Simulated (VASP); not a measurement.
# SrTiO3 (I4/mcm) in VASP: a series of runs

The runs below take SrTiO3 through single point, relaxation of shape and atoms at fixed volume, with PBEsol.

All numbers are computed with VASP 6.6.1; they aren't measurements. Logs are shortened: lines on timing, memory, paths and dates and some standing lists are left out, and cuts for length are marked.

**1. The cell of the first run**

It takes space group I4/mcm (No. 140, tetragonal). Conventional cell: a = 5.487 Å, b = 5.487 Å, c = 7.809 Å, α = 90.00°, β = 90.00°, γ = 90.00°. Sr (site symmetry -42m) has 12 O at 2.62 to 2.89 Å and 8 Ti at 3.37 Å within 3.5 Å. Ti (site symmetry 4/m) has 6 O at 1.95 Å within 2.6 Å. O (site symmetry 422) has 2 Ti at 1.95 Å within 2.6 Å. Within 2.9 Å of O (site symmetry m2m) lie 2 Ti at 1.95 Å and 4 Sr at 2.62 to 2.89 Å and 8 O at 2.76 Å.

**2. Single point, PBEsol**

Contents of INCAR:

```
PREC = Accurate
ENCUT = 520
EDIFF = 1E-6
ISMEAR = 0
SIGMA = 0.02
LREAL = False
LASPH = True
NELM = 100
ALGO = Normal
ISIF = 2
LWAVE = False
LCHARG = False
GGA = PS
NBANDS = 51
```

Contents of KPOINTS:

```
regular mesh
0
Gamma
  8 8 8
```

Contents of POSCAR:

```
SrTiO3
1.0
   -2.7435446935      2.7435446935      3.9043132976
    2.7435446935     -2.7435446935      3.9043132976
    2.7435446935      2.7435446935     -3.9043132976
Sr Ti O
2 2 6
Direct
    0.7500000000      0.2500000000      0.5000000000
    0.2500000000      0.7500000000      0.5000000000
    0.0000000000      0.0000000000      0.0000000000
    0.5000000000      0.5000000000      0.0000000000
    0.2500000000      0.2500000000      0.0000000000
    0.7500000000      0.7500000000      0.0000000000
    0.7253545269      0.2253545269      0.9507090539
    0.2253545269      0.2746454731      0.5000000000
    0.2746454731      0.7746454731      0.0492909461
    0.7746454731      0.7253545269      0.5000000000
```

Potentials or basis: VASP PAW PBE potentials, release 64 (Sr_sv, Ti_sv, O).

The run is started by

```
$ cat potpaw_PBE.64/Sr_sv/POTCAR potpaw_PBE.64/Ti_sv/POTCAR potpaw_PBE.64/O/POTCAR > POTCAR
$ mpirun -np 1 vasp_std > vasp.out
```

OUTCAR:

```text
PREC = Accurate
   ENCUT = 520
   EDIFF = 1E-6
   ISMEAR = 0
   LREAL = False
   LASPH = True
   NELM = 100
   ISIF = 2
   GGA = PS

 ion  position               nearest neighbor table
   1  0.750  0.250  0.500-   9 2.62   8 2.62  10 2.62   7 2.62   5 2.74   6 2.74   6 2.74   5 2.74
                             7 2.89   9 2.89   8 2.89  10 2.89   4 3.37   3 3.37   3 3.37   4 3.37
   2  0.250  0.750  0.500-   7 2.62   8 2.62  10 2.62   9 2.62   5 2.74   6 2.74   5 2.74   6 2.74
                             9 2.89   7 2.89  10 2.89   8 2.89   3 3.37   4 3.37   4 3.37   3 3.37
   3  0.000  0.000  0.000-   7 1.95   9 1.95   8 1.95  10 1.95   5 1.95   6 1.95   1 3.37   2 3.37
                             1 3.37   2 3.37   2 3.37   2 3.37   1 3.37   1 3.37
   4  0.500  0.500  0.000-   7 1.95   9 1.95  10 1.95   8 1.95   5 1.95   6 1.95   2 3.37   1 3.37
                             2 3.37   1 3.37   2 3.37   2 3.37   1 3.37   1 3.37
   5  0.250  0.250  0.000-   3 1.95   4 1.95   1 2.74   2 2.74   2 2.74   1 2.74
   6  0.750  0.750  0.000-   3 1.95   4 1.95   1 2.74   2 2.74   1 2.74   2 2.74
   7  0.725  0.225  0.951-   3 1.95   4 1.95   2 2.62   1 2.62   1 2.89   2 2.89
   8  0.225  0.275  0.500-   4 1.95   3 1.95   1 2.62   2 2.62   1 2.89   2 2.89
   9  0.275  0.775  0.049-   3 1.95   4 1.95   1 2.62   2 2.62   2 2.89   1 2.89
  10  0.775  0.725  0.500-   3 1.95   4 1.95   1 2.62   2 2.62   1 2.89   2 2.89

  LATTYP: Found a body centered tetragonal cell.
 ALAT       =     5.4870893870
 C/A-ratio  =     1.4230908309

  Lattice vectors:

 A1 = (  -2.7435446935,   2.7435446935,   3.9043132976)
 A2 = (   2.7435446935,  -2.7435446935,   3.9043132976)
 A3 = (   2.7435446935,   2.7435446935,  -3.9043132976)

Analysis of symmetry for initial positions (statically):
=====================================================================
 Subroutine PRICEL returns:
 Original cell was already a primitive cell.

 Routine SETGRP: Setting up the symmetry group for a
 body centered tetragonal supercell.

 Subroutine GETGRP returns: Found 16 space group operations
 (whereof  8 operations were pure point group operations)
 out of a pool of 16 trial point group operations.

The static configuration has the point symmetry C_4h.
 The point group associated with its full space group is D_4h.

Analysis of symmetry for dynamics (positions and initial velocities):
=====================================================================
 Subroutine PRICEL returns:
 Original cell was already a primitive cell.

 Routine SETGRP: Setting up the symmetry group for a
 body centered tetragonal supercell.

 Subroutine GETGRP returns: Found 16 space group operations
 (whereof  8 operations were pure point group operations)
 out of a pool of 16 trial point group operations.

The dynamic configuration has the point symmetry C_4h.
 The point group associated with its full space group is D_4h.

 Subroutine INISYM returns: Found 16 space group operations
 (whereof  8 operations are pure point group operations),
 and found     1 'primitive' translations

----------------------------------------------------------------------------------------

                                     Primitive cell

  volume of cell :     117.5517

  direct lattice vectors                    reciprocal lattice vectors
    -2.743544694  2.743544694  3.904313298     0.000000000  0.182245983  0.128063493
     2.743544694 -2.743544694  3.904313298     0.182245983  0.000000000  0.128063493
     2.743544694  2.743544694 -3.904313298     0.182245983  0.182245983  0.000000000

  length of vectors
     5.504338043  5.504338043  5.504338043     0.222741682  0.222741682  0.257734741

  position of ions in fractional coordinates (direct lattice)
     0.750000000  0.250000000  0.500000000
     0.250000000  0.750000000  0.500000000
     0.000000000  0.000000000  0.000000000
     0.500000000  0.500000000  0.000000000
     0.250000000  0.250000000  0.000000000
     0.750000000  0.750000000  0.000000000
     0.725354527  0.225354527  0.950709054
     0.225354527  0.274645473  0.500000000
     0.274645473  0.774645473  0.049290946
     0.774645473  0.725354527  0.500000000

  ion indices of the primitive-cell ions
   primitive index   ion index
                 1           1
                 2           2
                 3           3
                 4           4
                 5           5
                 6           6
                 7           7
                 8           8
                 9           9
                10          10

----------------------------------------------------------------------------------------

 KPOINTS: regular mesh

Automatic generation of k-mesh.
 Grid dimensions read from file:
 generate k-points for:    8    8    8

 Generating k-lattice:

  Cartesian coordinates                     Fractional coordinates (reciprocal lattice)
     0.000000000  0.022780748  0.016007937     0.125000000  0.000000000  0.000000000
     0.022780748  0.000000000  0.016007937     0.000000000  0.125000000  0.000000000
     0.022780748  0.022780748  0.000000000     0.000000000  0.000000000  0.125000000

  Length of vectors
     0.027842710  0.027842710  0.032216843

  Shift w.r.t. Gamma in fractional coordinates (k-lattice)
     0.000000000  0.000000000  0.000000000

 Subroutine IBZKPT returns following result:
 ===========================================

 Found     59 irreducible k-points:

 Following reciprocal coordinates:
            Coordinates               Weight
  0.000000  0.000000  0.000000      1.000000
  0.125000  0.000000 -0.000000      8.000000
  0.250000  0.000000 -0.000000      8.000000
  0.375000  0.000000 -0.000000      8.000000
  0.500000  0.000000 -0.000000      4.000000
  0.125000  0.125000 -0.000000      8.000000
[... 16 lines left out ...]
  0.250000  0.125000  0.125000     16.000000
  0.375000  0.125000  0.125000      8.000000
 [... further k-points ...]
   k-points           NKPTS =     59   k-points in BZ     NKDIM =     59   number of bands    NBANDS=     51
   number of dos      NEDOS =    301   number of ions     NIONS =     10
   total plane-waves  NPLWV =  74088
   dimension x,y,z NGX =    42 NGY =   42 NGZ =   42
   dimension x,y,z NGXF=    84 NGYF=   84 NGZF=   84
   ions per type =               2   2   6
   NGX,Y,Z   is equivalent  to a cutoff of  12.69, 12.69, 12.69 a.u.
   NGXF,Y,Z  is equivalent  to a cutoff of  25.37, 25.37, 25.37 a.u.
 SYSTEM =  unknown system
   PREC   = accura    normal or accurate (medium, high low for compatibility)
   ISTART =      0    job   : 0-new  1-cont  2-samecut
   ICHARG =      2    charge: 1-file 2-atom 10-const
   ISPIN  =      1    spin polarized calculation?
   LNONCOLLINEAR =      F non collinear calculations
   LSORBIT =      F    spin-orbit coupling
   LASPH  =      T    aspherical Exc in radial PAW
   ENCUT  =  520.0 eV  38.22 Ry    6.18 a.u.  10.23 10.23 10.23*2*pi/ulx,y,z
   NELM   =    100;   NELMIN=  2; NELMDL= -5     # of ELM steps
   EDIFF  = 0.1E-05   stopping-criterion for ELM
   LREAL  =      F    real-space projection
   EDIFFG = 0.1E-04   stopping-criterion for IOM
   NSW    =      0    number of steps for IOM
   IBRION =     -1    ionic relax: 0-MD 1-quasi-New 2-CG
   NFREE  =      0    steps in history (QN), initial steepest desc. (CG)
   ISIF   =      2    stress and relaxation
   ISYM   =      2    0-nonsym 1-usesym 2-fastsym
   POTIM  = 0.5000    time-step for ionic-motion
   TEBEG  =    0.0;   TEEND  =   0.0 temperature during run
   PSTRESS=    0.0 pullay stress
   NELECT =      80.0000    total number of electrons
   NUPDOWN=      -1.0000    fix difference up-down
   EMIN   =  10.00;   EMAX   =-10.00  energy-range for DOS
   EFERMI =   0.00;   METHOD = LEGACY
   ISMEAR =     0;   SIGMA  =   0.02  broadening in eV -4-tet -1-fermi 0-gaus
   EFERMI_NEDOS =   21; number of points for ismear=-14 and -15
   IALGO  =     38    algorithm
   IMIX   =      4    mixing-type and parameters
     AMIX     =   0.40;   BMIX     =  1.00
     AMIX_MAG =   1.60;   BMIX_MAG =  1.00
  volume/ion in A,a.u.               =      11.76        79.33
  Fermi-wavevector in a.u.,A,eV,Ry     =   1.439998  2.721202 28.212966  2.073595
  Thomas-Fermi vector in A             =   2.558791
   LORBIT       =      0    0 simple, 1 ext, 2 COOP (PROOUT), +10 PAW based schemes
   GGA     = PS    functional components
   LHFCALC =     F    Hartree Fock is set to
   AEXX    =    0.0000 exact exchange contribution
   IVDW    =     0    specifies the selected vdW correction
   LEPSILON=     F    determine dielectric tensor
   LRPA    =     F    only Hartree local field effects (RPA)
 non-spin polarized calculation
 Gauss-broadening in eV      SIGMA  =   0.02
  energy-cutoff  :      520.00
  volume of cell :      117.55
 maximum number of plane-waves:      3190
 NGX is ok and might be reduce to    42

 number of electron      79.9999998 magnetization

 Free energy of the ion-electron system (eV)
  ---------------------------------------------------
  ext. energy  EPLUGINS =         0.00000000
  ---------------------------------------------------
  free energy    TOTEN  =       -84.04250816 eV

  energy without entropy =      -84.04250816  energy(sigma->0) =      -84.04250816

 E-fermi :   4.1011     XC(G=0): -11.6103

 val. band max:        4.0112279526   @ k =  -0.1250   0.1250   0.0000
 cond. band min:       5.9492974037   @ k =   0.0000   0.0000   0.0000
 fundamental gap:      1.9380694511
 Fermi energy:         4.1010556833

 k-point     1 :       0.0000    0.0000    0.0000
  band No.  band energies     occupation
      1     -52.0851      2.00000
      2     -52.0800      2.00000
      3     -28.5193      2.00000
      4     -28.5184      2.00000
      5     -28.5184      2.00000
      6     -28.4521      2.00000
[... 43 lines left out ...]
     50       9.7802      0.00000
     51      10.3718      0.00000

 k-point     2 :       0.1250    0.0000   -0.0000
  band No.  band energies     occupation
      1     -52.0849      2.00000
      2     -52.0802      2.00000
      3     -28.5170      2.00000
      4     -28.5161      2.00000
      5     -28.5159      2.00000
      6     -28.4715      2.00000
[... 43 lines left out ...]
     50       9.9666      0.00000
     51      10.6281      0.00000

 k-point     3 :       0.2500    0.0000   -0.0000
  band No.  band energies     occupation
      1     -52.0843      2.00000
      2     -52.0807      2.00000
      3     -28.5139      2.00000
      4     -28.5094      2.00000
      5     -28.5091      2.00000
      6     -28.4996      2.00000
[... 43 lines left out ...]
     50      10.4666      0.00000
     51      11.1896      0.00000
[... 1027 lines left out ...]
 k-point    23 :       0.2500    0.1250    0.1250
  band No.  band energies     occupation
      1     -52.0833      2.00000
      2     -52.0817      2.00000
      3     -28.5454      2.00000
      4     -28.5361      2.00000
      5     -28.5004      2.00000
      6     -28.4764      2.00000
[... 43 lines left out ...]
     50      11.1622      0.00000
     51      11.5962      0.00000

 k-point    24 :       0.3750    0.1250    0.1250
  band No.  band energies     occupation
      1     -52.0825      2.00000
      2     -52.0825      2.00000
      3     -28.5447      2.00000
      4     -28.5447      2.00000
      5     -28.4889      2.00000
      6     -28.4889      2.00000
[... 43 lines left out ...]
     50      11.2645      0.00000
     51      11.7221      0.00000

 [... further k-points ...]

------------------------ aborting loop because EDIFF is reached ----------------------------------------

  FORCE on cell =-STRESS in cart. coord.  units (eV):
  Direction    XX          YY          ZZ          XY          YZ          ZX
  --------------------------------------------------------------------------------------
  -------------------------------------------------------------------------------------
  Total        0.5201638      0.5201638      0.5411299      0.0000000      0.0000000      0.0000000
  in kB        7.0896046      7.0896046      7.3753631      0.0000000      0.0000000      0.0000000
  external PRESSURE =       7.1848575 kB  Pullay stress =       0.0000000 kB

 VOLUME and BASIS-vectors are now :
 -----------------------------------------------------------------------------
  energy-cutoff  :      520.00
  volume of cell :      117.55
      direct lattice vectors                 reciprocal lattice vectors
    -2.743544694  2.743544694  3.904313298     0.000000000  0.182245983  0.128063493
     2.743544694 -2.743544694  3.904313298     0.182245983  0.000000000  0.128063493
     2.743544694  2.743544694 -3.904313298     0.182245983  0.182245983  0.000000000

 POSITION                                       TOTAL-FORCE (eV/Angst)
 -----------------------------------------------------------------------------------
      0.00000      2.74354      1.95216        -0.000000     -0.000000     -0.000000
      2.74354      0.00000      1.95216        -0.000000     -0.000000     -0.000000
      0.00000      0.00000      0.00000        -0.000000     -0.000000     -0.000000
      0.00000      0.00000      3.90431        -0.000000     -0.000000     -0.000000
      0.00000      0.00000      1.95216        -0.000000     -0.000000     -0.000000
      0.00000      0.00000      5.85647        -0.000000     -0.000000     -0.000000
      1.23654      3.98009     -0.00000         0.004419      0.004419     -0.000000
      1.50700      1.23654      0.00000        -0.004419      0.004419      0.000000
      1.50700     -1.23654      3.90431        -0.004419     -0.004419      0.000000
      1.23654      1.50700      3.90431         0.004419     -0.004419      0.000000
 -----------------------------------------------------------------------------------
    total drift:                               -0.000000     -0.000000      0.000000

  FREE ENERGIE OF THE ION-ELECTRON SYSTEM (eV)
  ---------------------------------------------------
  free  energy   TOTEN  =       -84.0425081593 eV

  energy  without entropy=      -84.0425081593  energy(sigma->0) =      -84.04250816
```

Wall time 9.5 min (1 thread of Intel Xeon Platinum 8488C (Sapphire Rapids), shared host); peak memory 0.45 GiB.

Results:

```
Free energy            : -84.0425 eV
Pressure               : 0.7 GPa
Largest force          : 0.006 eV/Å
Band gap on the k mesh : 1.94 eV (least direct gap 1.95 eV)
```

Forces on the atoms (eV/Å):
```
Sr   0.000  0.000  0.000
Sr   0.000  0.000  0.000
Ti   0.000  0.000  0.000
Ti   0.000  0.000  0.000
O    0.000  0.000  0.000
O    0.000  0.000  0.000
O    0.004  0.004  0.000
O   -0.004  0.004  0.000
O   -0.004 -0.004  0.000
O    0.004 -0.004  0.000
```

Levels at points of the mesh, in eV from the valence-band top:
```tsv
k point	band 36	band 37	band 38	band 39	band 40	band 41	band 42	band 43	band 44	band 45
(0.00, 0.00, 0.00)	-0.28	-0.28	-0.15	-0.01	-0.01	1.94	1.94	1.96	4.18	4.48
(0.50, 0.00, 0.00)	-0.97	-0.75	-0.75	-0.58	-0.58	3.43	3.43	3.47	3.47	3.52
(0.50, 0.50, 0.00)	-1.51	-1.40	-0.67	-0.66	-0.05	2.08	3.81	3.83	3.84	3.88
(0.50, 0.50, 0.50)	-1.48	-1.48	-0.61	-0.61	-0.07	2.12	3.76	3.76	3.99	3.99
```

Caveat: the PAW data sets were made with another functional, which shifts forces and pressure a little. A k mesh can miss the band edges.

**3. Single point, PBEsol**

Contents of INCAR:

```
SYSTEM = SrTiO3
ALGO     = Normal         ! electronic algorithm
EDIFF    = 1E-7           ! SCF threshold, eV
ENCUT    = 520            ! plane-wave cutoff, eV
GGA      = PS             ! functional
ISIF     = 2              ! what is computed and relaxed
ISMEAR   = 0              ! smearing method
LASPH    = .True.         ! aspherical terms in the spheres
LCHARG   = .False.        ! write CHGCAR
LREAL    = .False.        ! projectors in reciprocal space
LWAVE    = .False.        ! write WAVECAR
NBANDS   = 51             ! bands
NELM     = 60             ! most SCF steps
PREC     = Accurate       ! precision mode
SIGMA    = 0.02           ! smearing width, eV
```

Contents of KPOINTS:

```
k-points
0
Gamma
  8 8 8
  0 0 0
```

POSCAR is that of step 2.

Potentials or basis: VASP PAW PBE potentials, release 64 (Sr_sv, Ti_sv, O).

The run is started by

```
$ cat potpaw_PBE.64/Sr_sv/POTCAR potpaw_PBE.64/Ti_sv/POTCAR potpaw_PBE.64/O/POTCAR > POTCAR
$ mpirun -np 1 vasp_std > vasp.out
```

Wall time 9.9 min (1 thread of Intel Xeon Platinum 8488C (Sapphire Rapids), shared host); peak memory 0.45 GiB.

Results (log left out):

- Free energy: -84.0425 eV
- Pressure: 0.7 GPa
- Largest force: 0.006 eV/Å
- Band gap on the k mesh: 1.94 eV (least direct gap 1.95 eV)

Forces in eV/Å, atoms in the order of the input:
```
Sr   0.000  0.000  0.000
Sr   0.000  0.000  0.000
Ti   0.000  0.000  0.000
Ti   0.000  0.000  0.000
O    0.000  0.000  0.000
O    0.000  0.000  0.000
O    0.004  0.004  0.000
O   -0.004  0.004  0.000
O   -0.004 -0.004  0.000
O    0.004 -0.004  0.000
```

Levels at points of the mesh, in eV from the valence-band top:
| k point | band 38 | band 39 | band 40 | band 41 | band 42 | band 43 |
| --- | --- | --- | --- | --- | --- | --- |
| (0.00, 0.00, 0.00) | -0.15 | -0.01 | -0.01 | 1.94 | 1.94 | 1.96 |
| (0.50, 0.00, 0.00) | -0.75 | -0.58 | -0.58 | 3.43 | 3.43 | 3.47 |
| (0.50, 0.50, 0.00) | -0.67 | -0.66 | -0.05 | 2.08 | 3.80 | 3.83 |
| (0.50, 0.50, 0.50) | -0.61 | -0.61 | -0.07 | 2.12 | 3.76 | 3.76 |

Caveat: the PAW data sets were made with another functional, which shifts forces and pressure a little.

[end of part 1 of 2]
